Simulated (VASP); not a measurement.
A run of VASP 6.6.1:

POSCAR

```
Tl
1.0
    0.0000000000      3.4904965475      3.4904965475
    3.4904965475      0.0000000000      3.4904965475
    3.4904965475      3.4904965475      0.0000000000
Tl
2
Direct
    0.0000000000      0.0000000000      0.0000000000
    0.2500000000      0.2500000000      0.2500000000
```

The input INCAR.step1:

```
  PREC = Accurate
  ENCUT = 550
  ISMEAR = -1
  SIGMA = 0.05
  LREAL = F
  LASPH = T
  NELM = 120
  NBANDS = 20
  GGA = PE
  ALGO = Normal
  EDIFF = 1E-5
  LWAVE = T
  LCHARG = F
  GGA_COMPAT = F
```

INCAR.step2

```
  PREC = Accurate
  ENCUT = 550
  EDIFF = 1E-6
  ISMEAR = -1
  SIGMA = 0.05
  LREAL = F
  LASPH = T
  NELM = 120
  ALGO = Normal
  ISIF = 2
  LWAVE = F
  LCHARG = T
  METAGGA = R2SCAN
  LMIXTAU = T
  LELF = T
  LVHAR = T
  NBANDS = 20
  ISTART = 1
  GGA_COMPAT = F
```

KPOINTS

```
Automatic mesh
0
Gamma
  6 6 6
```

Potentials or basis: VASP PAW PBE potentials, release 64 (Tl_d).

The run is started by

```sh
$ cat potpaw_PBE.64/Tl_d/POTCAR > POTCAR
$ cp INCAR.step1 INCAR
$ mpirun -np 1 vasp_std > vasp.out
$ cp INCAR.step2 INCAR
$ mpirun -np 1 vasp_std > vasp.out
```

Hardware: 1 thread of Intel(R) Xeon(R) Processor (Emerald Rapids), on a shared host.

Question: How long does it take, and how much memory?

Answer: Wall time 2.5 min on 1 thread of Intel(R) Xeon(R) Processor (Emerald Rapids), with other jobs on the host, peak memory 0.26 GiB. Counts: k points 16.
